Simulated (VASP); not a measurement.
Wanted: the native input for a VASP 6.6.1 run.

- Task: relaxation of cell and atoms
- Functional: PBE
- Potentials or basis: VASP PAW PBE potentials, release 64 (Sc_sv, Al, P)
- Cutoff: 600 eV
- k mesh: 6 × 6 × 2
- Occupations: gaussian, width 0.1 eV
- Spin: no spin polarisation
- Dipole correction: no
- Further INCAR settings: ALGO = Normal; EDIFF = 1e-06; IBRION = 2; EDIFFG = -0.04; NSW = 90; ISIF = 3

The structure of ScAl2P3 lies in POSCAR:

```
ScAl2P3
1.0
    3.6799219895      0.0000000000      0.0000000000
    0.0000000000      3.6799219895      0.0000000000
    0.0000000000      0.0000000000      8.4322602619
Sc Al P
1 2 3
Direct
    0.0000000000      0.0000000000      0.8495298045
    0.0000000000      0.0000000000      0.2791891239
    0.5000000000      0.5000000000      0.6158494495
    0.0000000000      0.0000000000      0.5487322608
    0.0000000000      0.5000000000      0.0845850507
    0.5000000000      0.0000000000      0.0845850507
```

The cell was generated, and may not be a known phase.

These files were run (other wordings do the same):

INCAR

```
PREC = Accurate
ENCUT = 600
EDIFF = 1E-6
ISMEAR = 0
SIGMA = 0.1
LREAL = False
LASPH = True
NELM = 60
ALGO = Normal
ISIF = 3
LWAVE = False
LCHARG = False
GGA = PE
IBRION = 2
NSW = 90
EDIFFG = -0.04
```

KPOINTS

```
regular mesh
0
Gamma
  6 6 2
```

Potentials or basis: VASP PAW PBE potentials, release 64 (Sc_sv, Al, P).

Run with:

```console
$ cat potpaw_PBE.64/Sc_sv/POTCAR potpaw_PBE.64/Al/POTCAR potpaw_PBE.64/P/POTCAR > POTCAR
$ mpirun -np 1 vasp_std > vasp.out
```

It gave:

```yaml
Relaxed_volume: 18.91 Å³/atom
Relaxed_cell: a = 3.678 Å, b = 3.678 Å, c = 8.385 Å, α = 90.00°, β = 90.00°, γ = 90.00°
Space_group_after_relaxing_to_0.1_Å: P4mm (No. 99)
Energy_gained_by_relaxing: 7.2 meV/atom
Ionic_steps: 8
Pressure_after_relaxing: 0.0 GPa
Largest_force_after_relaxing: 0.036 eV/Å
Band_gap_on_the_k_mesh: zero (bands 16 and 17 overlap by 0.93 eV)
```

Caveat: the k points lie up to 0.37 Å⁻¹ apart in the final cell, too coarse for converged energies and pressures of a metal.

Wall time 4.3 min on 1 thread of Intel(R) Xeon(R) Platinum 8375C CPU @ 2.90GHz (Ice Lake), with other jobs on the host, peak memory 0.28 GiB.
